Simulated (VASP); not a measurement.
A run of VASP 6.6.1 is set up as follows.

POSCAR

```
Ca3Pb13S16
1.0
   11.7138890000      0.0000000000      0.0000000000
    0.0000000000     11.7138890000      0.0000000000
    0.0000000000      0.0000000000     11.7138890000
S Ca Pb
32 6 26
Direct
    0.2416610000      0.9994420000      0.9988450000
    0.2497390000      0.0001660000      0.4997720000
    0.2495450000      0.4991100000      0.0003620000
    0.2504960000      0.5000950000      0.5005490000
    0.7552950000      0.9999570000      0.9927050000
    0.7506760000      0.9998280000      0.5054140000
    0.7506500000      0.5001340000      0.9996740000
    0.7506900000      0.5004060000      0.5006800000
    0.9987590000      0.2424980000      0.9992390000
    0.9929090000      0.2492370000      0.4986010000
    0.0001400000      0.7556120000      0.0057670000
    0.9934740000      0.7500130000      0.4944880000
    0.4999340000      0.2487080000      0.0003050000
    0.5077210000      0.2509790000      0.5010590000
    0.5011870000      0.7500160000      0.9932790000
    0.5079070000      0.7508140000      0.5052250000
    0.9987980000      0.9938900000      0.2425930000
    0.9935350000      0.9993750000      0.7555520000
    0.0006920000      0.5075660000      0.2500460000
    0.0001740000      0.5012460000      0.7510840000
    0.4994860000      0.9990660000      0.2488050000
    0.5072040000      0.9943460000      0.7499410000
    0.5009280000      0.5013050000      0.2504990000
    0.5010020000      0.5082370000      0.7506890000
    0.2501800000      0.2494620000      0.2505950000
    0.2500810000      0.2496840000      0.7491350000
    0.2431340000      0.7497440000      0.2504690000
    0.2588170000      0.7505610000      0.7495480000
    0.7509020000      0.2501320000      0.2580640000
    0.7494190000      0.2424390000      0.7436390000
    0.7551860000      0.7506170000      0.2583690000
    0.7467940000      0.7556150000      0.7440620000
    0.9989120000      0.9991760000      0.9994110000
    0.7503370000      0.2493710000      0.5008050000
    0.7507200000      0.7504380000      0.5007830000
    0.7504360000      0.9992700000      0.7493210000
    0.9993190000      0.7506110000      0.2500890000
    0.5021510000      0.7510170000      0.7494210000
    0.9982180000      0.9992980000      0.4994150000
    0.0001450000      0.5012370000      0.0006770000
    0.9993710000      0.5009060000      0.4993120000
    0.5010160000      0.9989280000      0.9986590000
    0.5026720000      0.9997260000      0.5013640000
    0.5003120000      0.5008400000      0.9995190000
    0.5018060000      0.5013590000      0.5011940000
    0.2489390000      0.2488760000      0.9998130000
    0.2500960000      0.2501010000      0.4998720000
    0.2496690000      0.7507030000      0.9999450000
    0.2503450000      0.7503510000      0.5001660000
    0.7505900000      0.2483710000      0.9986570000
    0.7509300000      0.7512870000      0.9989100000
    0.2481810000      0.9989240000      0.2486410000
    0.2498430000      0.9994520000      0.7500290000
    0.2496580000      0.5008110000      0.2502550000
    0.2513120000      0.5013050000      0.7504720000
    0.7508780000      0.9994740000      0.2511910000
    0.7511920000      0.5008860000      0.2516380000
    0.7501110000      0.5007140000      0.7493350000
    0.9990780000      0.2487280000      0.2498400000
    0.9985210000      0.2481860000      0.7497120000
    0.9985910000      0.7511300000      0.7500030000
    0.5010580000      0.2500830000      0.2510080000
    0.5013520000      0.2488600000      0.7494970000
    0.5016270000      0.7501460000      0.2513790000
```

File INCAR.step1:

```
SYSTEM = Ca3Pb13S16
ALGO     = Normal         ! electronic algorithm
EDIFF    = 1E-5           ! SCF threshold, eV
ENCUT    = 400            ! plane-wave cutoff, eV
GGA      = PE             ! functional
GGA_COMPAT= .False.      
ISIF     = 2              ! what is computed and relaxed
ISMEAR   = -1             ! smearing method
LASPH    = .True.         ! aspherical terms in the spheres
LCHARG   = .False.        ! write CHGCAR
LREAL    = Auto         
LWAVE    = .True.         ! write WAVECAR
NBANDS   = 346            ! bands
NCORE    = 2            
NELM     = 120            ! most SCF steps
PREC     = Accurate       ! precision mode
SIGMA    = 0.05           ! smearing width, eV
```

Contents of INCAR.step2:

```
SYSTEM = Ca3Pb13S16
ALGO     = Normal         ! electronic algorithm
EDIFF    = 1E-6           ! SCF threshold, eV
ENCUT    = 400            ! plane-wave cutoff, eV
GGA      = PE             ! functional
GGA_COMPAT= .False.      
HFSCREEN = 0.2079         ! screening, 1/A
ISIF     = 2              ! what is computed and relaxed
ISMEAR   = -1             ! smearing method
ISTART   = 1            
LASPH    = .True.         ! aspherical terms in the spheres
LCHARG   = .False.        ! write CHGCAR
LHFCALC  = .True.         ! exact exchange
LREAL    = Auto         
LWAVE    = .False.        ! write WAVECAR
NBANDS   = 346            ! bands
NELM     = 120            ! most SCF steps
PREC     = Accurate       ! precision mode
PRECFOCK = Fast         
SIGMA    = 0.05           ! smearing width, eV
```

KPOINTS

```
k-points
0
Gamma
  1 1 1
  0 0 0
```

Potentials or basis: VASP PAW PBE potentials, release 64 (S, Ca_sv, Pb_d).

The run is started by

```bash
$ cat potpaw_PBE.64/S/POTCAR potpaw_PBE.64/Ca_sv/POTCAR potpaw_PBE.64/Pb_d/POTCAR > POTCAR
$ cp INCAR.step1 INCAR
$ mpirun -np 4 vasp_gam > vasp.out
$ cp INCAR.step2 INCAR
$ mpirun -np 4 vasp_gam > vasp.out
```

(1) What does it give for the band gap on the k mesh?

(2) Estimate the largest force.

(3) Predict the pressure.

## Answers

(1) 1.16 eV.

(2) 0.230 eV/Å.

(3) 4.1 GPa.

Caveat: the k points lie up to 0.54 Å⁻¹ apart; the PAW data sets were made with another functional, which shifts forces and pressure a little; spin-orbit coupling is left out, which moves the levels of the heavy elements.

Run time: the HSE06 single point behind this (64 atoms in its input) took 27 min of wall time on 4 MPI ranks of Intel Xeon Platinum 8375C (Ice Lake). The host was shared with other jobs, which can slow a run.
